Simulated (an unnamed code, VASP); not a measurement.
## One calculation of C, two programs

```
C
1.0
     2.63776    0.00516   -0.12529
    -1.31441    2.10305    0.03522
    -0.40921   -0.10343    8.39510
C
8
Direct
  0.98555 0.00883 0.08988
  0.98744 0.00848 0.60901
  0.97796 0.97433 0.41659
  0.05097 0.02663 0.91061
  0.30936 0.67402 0.15795
  0.68320 0.35907 0.64676
  0.31383 0.61607 0.33843
  0.69170 0.33258 0.83079
```

Change from the starting cell: all atoms moved at random (sigma 0.06 Å a component), cell strained at random (sigma 0.05).

Alike in both runs: task single point; functional r2SCAN; k mesh 12 × 12 × 4; occupations gaussian, width 0.05 eV; no spin polarisation.

|  | VASP | unnamed code |
| --- | --- | --- |
| version | VASP 6.6.1 | unnamed code |
| potentials or method | VASP PAW PBE potentials, release 64 (C) | scalar-relativistic, plane waves, PAW |
| plane-wave cutoff (eV) | 520 | 500 |
| valence electrons in the cell | 32 | 32 |

```tsv
	VASP	unnamed code	unnamed code less VASP
gap on the k mesh at the Fermi level (eV)	1.74	1.76	+0.017
least direct gap on the mesh (eV)	2.92	2.95	+0.031
pressure (GPa)	-4.2	-5.3	-1.00
traceless stress, the component that is largest in VASP (GPa)	47.03	46.89	-0.147
rms of the force components (eV/Å)	3.000	3.005	+0.0046
```

VASP's potentials were made for PBE, not for r2SCAN. Atom by atom the forces differ by 0.020 eV/Å (rms over components).

How long it took:

- unnamed code: 23 s of wall time on 2 threads of an Intel Xeon Platinum 8375C (Ice Lake), started by `dft run input.yaml --threads 2 --pin off --max-ram 5120MiB --backend cpu --events-out ev --progress --plain --runs-dir out`.

Each time is that of a single run on a shared host, so it is rough. A time includes anything else that the run computed. The unnamed code was a development build. These times show the scale of the cost.
